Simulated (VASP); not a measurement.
# Ag (Im-3m) in VASP: single point with PBEsol

Aim: the single point of Ag with PBEsol.

All numbers are computed with VASP 6.6.1; they aren't measurements. Logs are shortened: lines on timing, memory, paths and dates and some standing lists are left out, and cuts for length are marked.

### Step 1. The cell of the first run

The structure is cubic, space group Im-3m (No. 229). The conventional cell has a = 2.707 Å, b = 2.707 Å, c = 2.707 Å, α = 90.00°, β = 90.00°, γ = 90.00°. Within 3.1 Å of Ag (site symmetry m-3m) lie 14 Ag at 2.34 to 2.71 Å.

This isn't the form of Ag at room conditions, which is fcc.

### Step 2. Single point, PBEsol

INCAR

```
SYSTEM = Ag
ALGO = Normal
EDIFF = 1E-6
ENCUT = 500
GGA = PS
GGA_COMPAT = .False.
ISIF = 2
ISMEAR = -1
LASPH = .True.
LCHARG = .True.
LELF = .True.
LREAL = .False.
LVHAR = .True.
LWAVE = .False.
NBANDS = 12
NELM = 120
PREC = Accurate
SIGMA = 0.08
```

KPOINTS

```
k-points
0
Gamma
  20 20 20
  0 0 0
```

POSCAR

```
Ag
1.0
   -1.3534711274      1.3534711274      1.3534711274
    1.3534711274     -1.3534711274      1.3534711274
    1.3534711274      1.3534711274     -1.3534711274
Ag
1
Direct
    0.0000000000      0.0000000000      0.0000000000
```

Potentials or basis: VASP PAW PBE potentials, release 64 (Ag).

Started as:

```
> cat potpaw_PBE.64/Ag/POTCAR > POTCAR
> mpirun -np 1 vasp_std > vasp.out
```

OUTCAR:

```text
SYSTEM = Ag
   EDIFF = 1E-6
   ENCUT = 500
   GGA = PS
   ISIF = 2
   ISMEAR = -1
   LASPH = .True.
   LREAL = .False.
   NELM = 120
   PREC = Accurate

 ion  position               nearest neighbor table
   1  0.000  0.000  0.000-

  LATTYP: Found a body centered cubic cell.
 ALAT       =     2.7069422548

  Lattice vectors:

 A1 = (  -1.3534711274,   1.3534711274,   1.3534711274)
 A2 = (   1.3534711274,  -1.3534711274,   1.3534711274)
 A3 = (   1.3534711274,   1.3534711274,  -1.3534711274)

Analysis of symmetry for initial positions (statically):
=====================================================================
 Subroutine PRICEL returns:
 Original cell was already a primitive cell.

 Routine SETGRP: Setting up the symmetry group for a
 body centered cubic supercell.

 Subroutine GETGRP returns: Found 48 space group operations
 (whereof 48 operations were pure point group operations)
 out of a pool of 48 trial point group operations.

The static configuration has the point symmetry O_h .

Analysis of symmetry for dynamics (positions and initial velocities):
=====================================================================
 Subroutine PRICEL returns:
 Original cell was already a primitive cell.

 Routine SETGRP: Setting up the symmetry group for a
 body centered cubic supercell.

 Subroutine GETGRP returns: Found 48 space group operations
 (whereof 48 operations were pure point group operations)
 out of a pool of 48 trial point group operations.

The dynamic configuration has the point symmetry O_h .

 Subroutine INISYM returns: Found 48 space group operations
 (whereof 48 operations are pure point group operations),
 and found     1 'primitive' translations

----------------------------------------------------------------------------------------

                                     Primitive cell

  volume of cell :       9.9176

  direct lattice vectors                    reciprocal lattice vectors
    -1.353471127  1.353471127  1.353471127     0.000000000  0.369420514  0.369420514
     1.353471127 -1.353471127  1.353471127     0.369420514  0.000000000  0.369420514
     1.353471127  1.353471127 -1.353471127     0.369420514  0.369420514  0.000000000

  length of vectors
     2.344280759  2.344280759  2.344280759     0.522439502  0.522439502  0.522439502

  position of ions in fractional coordinates (direct lattice)
     0.000000000  0.000000000  0.000000000

  ion indices of the primitive-cell ions
   primitive index   ion index
                 1           1

----------------------------------------------------------------------------------------

 KPOINTS: k-points

Automatic generation of k-mesh.
 Grid dimensions read from file:
 generate k-points for:   20   20   20

 Generating k-lattice:

  Cartesian coordinates                     Fractional coordinates (reciprocal lattice)
     0.000000000  0.018471026  0.018471026     0.050000000  0.000000000  0.000000000
     0.018471026  0.000000000  0.018471026     0.000000000  0.050000000  0.000000000
     0.018471026  0.018471026  0.000000000     0.000000000  0.000000000  0.050000000

  Length of vectors
     0.026121975  0.026121975  0.026121975

  Shift w.r.t. Gamma in fractional coordinates (k-lattice)
     0.000000000  0.000000000  0.000000000

 Subroutine IBZKPT returns following result:
 ===========================================

 Found    256 irreducible k-points:

 Following reciprocal coordinates:
            Coordinates               Weight
  0.000000  0.000000  0.000000      1.000000
  0.050000  0.000000  0.000000     12.000000
  0.100000  0.000000  0.000000     12.000000
  0.150000  0.000000  0.000000     12.000000
  0.200000  0.000000  0.000000     12.000000
  0.250000  0.000000  0.000000     12.000000
[... 16 lines left out ...]
  0.200000  0.100000 -0.000000     48.000000
  0.250000  0.100000  0.000000     48.000000
 [... further k-points ...]
   k-points           NKPTS =    256   k-points in BZ     NKDIM =    256   number of bands    NBANDS=     12
   number of dos      NEDOS =    301   number of ions     NIONS =      1
   total plane-waves  NPLWV =   5832
   dimension x,y,z NGX =    18 NGY =   18 NGZ =   18
   dimension x,y,z NGXF=    36 NGYF=   36 NGZF=   36
   ions per type =               1
   NGX,Y,Z   is equivalent  to a cutoff of  12.76, 12.76, 12.76 a.u.
   NGXF,Y,Z  is equivalent  to a cutoff of  25.53, 25.53, 25.53 a.u.
 SYSTEM =  Ag
   PREC   = accura    normal or accurate (medium, high low for compatibility)
   ISTART =      0    job   : 0-new  1-cont  2-samecut
   ICHARG =      2    charge: 1-file 2-atom 10-const
   ISPIN  =      1    spin polarized calculation?
   LNONCOLLINEAR =      F non collinear calculations
   LSORBIT =      F    spin-orbit coupling
   LASPH  =      T    aspherical Exc in radial PAW
   ENCUT  =  500.0 eV  36.75 Ry    6.06 a.u.   4.27  4.27  4.27*2*pi/ulx,y,z
   NELM   =    120;   NELMIN=  2; NELMDL= -5     # of ELM steps
   EDIFF  = 0.1E-05   stopping-criterion for ELM
   LREAL  =      F    real-space projection
   EDIFFG = 0.1E-04   stopping-criterion for IOM
   NSW    =      0    number of steps for IOM
   IBRION =     -1    ionic relax: 0-MD 1-quasi-New 2-CG
   NFREE  =      0    steps in history (QN), initial steepest desc. (CG)
   ISIF   =      2    stress and relaxation
   ISYM   =      2    0-nonsym 1-usesym 2-fastsym
   POTIM  = 0.5000    time-step for ionic-motion
   TEBEG  =    0.0;   TEEND  =   0.0 temperature during run
   PSTRESS=    0.0 pullay stress
   NELECT =      11.0000    total number of electrons
   NUPDOWN=      -1.0000    fix difference up-down
   EMIN   =  10.00;   EMAX   =-10.00  energy-range for DOS
   EFERMI =   0.00;   METHOD = LEGACY
   ISMEAR =    -1;   SIGMA  =   0.08  broadening in eV -4-tet -1-fermi 0-gaus
   EFERMI_NEDOS =   21; number of points for ismear=-14 and -15
   IALGO  =     38    algorithm
   IMIX   =      4    mixing-type and parameters
     AMIX     =   0.40;   BMIX     =  1.00
     AMIX_MAG =   1.60;   BMIX_MAG =  1.00
  volume/ion in A,a.u.               =       9.92        66.93
  Fermi-wavevector in a.u.,A,eV,Ry     =   1.694611  3.202351 39.071946  2.871707
  Thomas-Fermi vector in A             =   2.775805
   LORBIT       =      0    0 simple, 1 ext, 2 COOP (PROOUT), +10 PAW based schemes
   GGA     = PS    functional components
   LHFCALC =     F    Hartree Fock is set to
   AEXX    =    0.0000 exact exchange contribution
   IVDW    =     0    specifies the selected vdW correction
   LEPSILON=     F    determine dielectric tensor
   LRPA    =     F    only Hartree local field effects (RPA)
 non-spin polarized calculation
  energy-cutoff  :      500.00
  volume of cell :        9.92
 maximum number of plane-waves:       259
 NGX is ok and might be reduce to    18

 number of electron      11.0000005 magnetization

 Free energy of the ion-electron system (eV)
  ---------------------------------------------------
  ext. energy  EPLUGINS =         0.00000000
  ---------------------------------------------------
  free energy    TOTEN  =        -0.10035292 eV

  energy without entropy =       -0.09723480  energy(sigma->0) =       -0.09879386

 E-fermi :  19.2021     XC(G=0): -15.9415

 val. band max:       19.1711443192   @ k =  -0.3500   0.4500   0.1000
 cond. band min:      19.2203243695   @ k =   0.4500   0.1000   0.0000
 fundamental gap:      0.0491800503
 Fermi energy:        19.2020625617

 k-point     1 :       0.0000    0.0000    0.0000
  band No.  band energies     occupation
      1       5.8168      2.00000
      2      10.5415      2.00000
      3      10.5415      2.00000
      4      10.5415      2.00000
      5      13.6959      2.00000
      6      13.6959      2.00000
      7      37.1239      0.00000
      8      37.1239      0.00000
      9      37.1239      0.00000
     10      50.2844      0.00000
     11      50.2844      0.00000
     12      53.0773      0.00000

 k-point     2 :       0.0500    0.0000    0.0000
  band No.  band energies     occupation
      1       5.9515      2.00000
      2      10.4854      2.00000
      3      10.5426      2.00000
      4      10.6520      2.00000
      5      13.6231      2.00000
      6      13.6996      2.00000
      7      37.1883      0.00000
      8      37.2229      0.00000
      9      37.3242      0.00000
     10      49.2438      0.00000
     11      50.0702      0.00000
     12      52.9880      0.00000

 k-point     3 :       0.1000    0.0000    0.0000
  band No.  band energies     occupation
      1       6.3370      2.00000
      2      10.3254      2.00000
      3      10.5449      2.00000
      4      10.9787      2.00000
      5      13.4432      2.00000
      6      13.7123      2.00000
      7      37.3190      0.00000
      8      37.4156      0.00000
      9      37.9123      0.00000
     10      47.5457      0.00000
     11      49.3696      0.00000
     12      52.8669      0.00000
[... 286 lines left out ...]
 k-point    23 :       0.2000    0.1000   -0.0000
  band No.  band energies     occupation
      1       8.1203      2.00000
      2       9.5688      2.00000
      3      10.5971      2.00000
      4      12.9676      2.00000
      5      13.7169      2.00000
      6      14.1660      2.00000
      7      35.4968      0.00000
      8      36.1303      0.00000
      9      40.7770      0.00000
     10      43.6192      0.00000
     11      46.8512      0.00000
     12      50.7427      0.00000

 k-point    24 :       0.2500    0.1000    0.0000
  band No.  band energies     occupation
      1       8.0537      2.00000
      2       9.2762      2.00000
      3      11.3747      2.00000
      4      13.1014      2.00000
      5      14.0952      2.00000
      6      15.0852      2.00000
      7      33.6505      0.00000
      8      35.1379      0.00000
      9      41.2450      0.00000
     10      42.7321      0.00000
     11      47.9786      0.00000
     12      50.3060      0.00000

 [... further k-points ...]
[... 5 lines left out ...]
  --------------------------------------------------------------------------------------
  -------------------------------------------------------------------------------------
  Total       16.0391396     16.0391396     16.0391396      0.0000000      0.0000000      0.0000000
  in kB     2591.1029608   2591.1029608   2591.1029608      0.0000000      0.0000000      0.0000000
  external PRESSURE =    2591.1029608 kB  Pullay stress =       0.0000000 kB

 VOLUME and BASIS-vectors are now :
 -----------------------------------------------------------------------------
  energy-cutoff  :      500.00
  volume of cell :        9.92
      direct lattice vectors                 reciprocal lattice vectors
    -1.353471127  1.353471127  1.353471127     0.000000000  0.369420514  0.369420514
     1.353471127 -1.353471127  1.353471127     0.369420514  0.000000000  0.369420514
     1.353471127  1.353471127 -1.353471127     0.369420514  0.369420514  0.000000000

 POSITION                                       TOTAL-FORCE (eV/Angst)
 -----------------------------------------------------------------------------------
      0.00000      0.00000      0.00000        -0.000000      0.000000     -0.000000
 -----------------------------------------------------------------------------------
    total drift:                                0.000000      0.000000      0.000000

  FREE ENERGIE OF THE ION-ELECTRON SYSTEM (eV)
  ---------------------------------------------------
  free  energy   TOTEN  =        -0.1003529198 eV

  energy  without entropy=       -0.0972348006  energy(sigma->0) =       -0.09879386
```

It took 26 s on 1 thread of Intel Xeon (Emerald Rapids), shared host; peak memory 0.14 GiB.

Results:

| Item | Value |
| --- | --- |
| Free energy | -0.1004 eV |
| Pressure | 259.1 GPa |
| Band gap on the k mesh | zero (an odd number of electrons rules out a gap without spin polarisation) |

Levels at points of the mesh, in eV from the Fermi level:
| k point | band 3 | band 4 | band 5 | band 6 | band 7 | band 8 | band 9 | band 10 |
| --- | --- | --- | --- | --- | --- | --- | --- | --- |
| (0.00, 0.00, 0.00) | -8.66 | -8.66 | -5.51 | -5.51 | 17.92 | 17.92 | 17.92 | 31.08 |
| (0.50, 0.00, 0.00) | -5.53 | -5.04 | -2.76 | -2.16 | 8.26 | 13.46 | 19.47 | 27.92 |
| (0.50, 0.50, 0.50) | -3.44 | -3.44 | -3.44 | 8.08 | 8.08 | 8.08 | 19.80 | 19.80 |

Caveat: the cell stands under pressure; the PAW data sets were made with another functional, which shifts forces and pressure a little.

The gap in the log of VASP goes by the Fermi energy; the results here count the filled bands.